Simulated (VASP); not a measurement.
Wanted: the native input for a VASP 6.6.1 run.

```
Task                   : single point
Functional             : r2SCAN
Potentials or basis    : VASP PAW PBE potentials, release 64 (Sn_d, O)
Cutoff                 : 520 eV
k mesh                 : 12 × 12 × 1
Occupations            : gaussian, width 0.01 eV
Spin                   : no spin polarisation
Dipole correction      : yes
Further INCAR settings : ALGO = Normal; EDIFF = 1e-06; NBANDS = 20
```

SnO2, a slab with vacuum:

```
Sn O
1.0
     3.18893    0.00000    0.00000
    -1.59447    2.76170    0.00000
     0.00000    0.00000   28.53365
Sn O
1 2
Direct
  0.00000 0.00000 0.31542
  0.33333 0.66667 0.35015
  0.66667 0.33333 0.28068
```

These files were run (other wordings do the same):

POSCAR

```
SnO2
1.0
    3.1889330210      0.0000000000      0.0000000000
   -1.5944665105      2.7616970071      0.0000000000
    0.0000000000      0.0000000000     28.5336526072
Sn O
1 2
Direct
    0.0000000000      0.0000000000      0.3154170314
    0.3333333333      0.6666666667      0.3501534364
    0.6666666667      0.3333333333      0.2806806264
```

INCAR.step1

```
SYSTEM = SnO2
ALGO = Normal
DIPOL = 0.5 0.5 0.315
EDIFF = 1E-4
ENCUT = 520
GGA = PE
IDIPOL = 3
ISMEAR = 0
LASPH = .TRUE.
LCHARG = .FALSE.
LDIPOL = .TRUE.
LREAL = .FALSE.
LWAVE = .TRUE.
NBANDS = 20
NELM = 100
PREC = Accurate
SIGMA = 0.01
```

INCAR.step2

```
SYSTEM = SnO2
ALGO = Normal
DIPOL = 0.5 0.5 0.315
EDIFF = 1E-6
ENCUT = 520
IDIPOL = 3
ISIF = 2
ISMEAR = 0
ISTART = 1
LASPH = .TRUE.
LCHARG = .TRUE.
LDIPOL = .TRUE.
LELF = .TRUE.
LMIXTAU = .TRUE.
LREAL = .FALSE.
LVACPOTAV = .TRUE.
LVHAR = .TRUE.
LWAVE = .FALSE.
METAGGA = R2SCAN
NBANDS = 20
NELM = 100
PREC = Accurate
SIGMA = 0.01
```

KPOINTS

```
k-points
0
G
  12 12 1
  0 0 0
```

Potentials or basis: VASP PAW PBE potentials, release 64 (Sn_d, O).

Command:

```console
$ cat potpaw_PBE.64/Sn_d/POTCAR potpaw_PBE.64/O/POTCAR > POTCAR
$ cp INCAR.step1 INCAR
$ mpirun -np 1 vasp_std > vasp.out
$ cp INCAR.step2 INCAR
$ mpirun -np 1 vasp_std > vasp.out
```

Results of the run:

```
Largest force                          : 0.089 eV/Å
Band gap on the k mesh                 : 3.43 eV (least direct gap 4.08 eV)
Ionisation potential of the upper face : 8.73 eV
```

Caveat: the PAW data sets were made with another functional, which shifts forces and pressure a little; spin-orbit coupling is left out, which moves the levels of the heavy elements.

Run time: 13 min on 1 thread of Intel Xeon 8259CL, with other jobs on the host, peak memory 0.43 GiB.
